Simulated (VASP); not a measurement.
V:

```
V
1.0
    -1.51435    1.51435    1.51435
     1.51435   -1.51435    1.51435
     1.51435    1.51435   -1.51435
V
1
Direct
  0.00000 0.00000 0.00000
```

Base run:

```yaml
Program: VASP 6.6.1
Functional: PBE
Dispersion: D4
Potentials_or_basis: VASP PAW PBE potentials, release 64 (V_sv)
Cutoff: 500 eV
k_mesh: 11 × 11 × 11, shifted
Occupations: fermi-dirac, width 0.025 eV
Spin: collinear spin, ferromagnetic start
Starting_moments: "[1.5] μB"
```

Its results: pressure -8.7 GPa; net moment 0.00 μB per cell.

Task: The run is repeated on the same cell with these changes: occupations from fermi-dirac, width 0.025 eV to fermi-dirac, width 0.15 eV. What comes out?

Result: Pressure -8.2 GPa; net moment 0.00 μB per cell.

Caveats: the cell stands under tension; the moments typed at the start vanished in this run.

Of two timed runs behind this (PBE+D4 single point), the shorter took 31 s of wall time and the longer 39 s, on one MPI rank of Intel Xeon (Emerald Rapids) or Intel Xeon 8481C. Launch command: `mpirun -np 1 vasp_std > vasp.out`. The hosts were shared with other jobs.
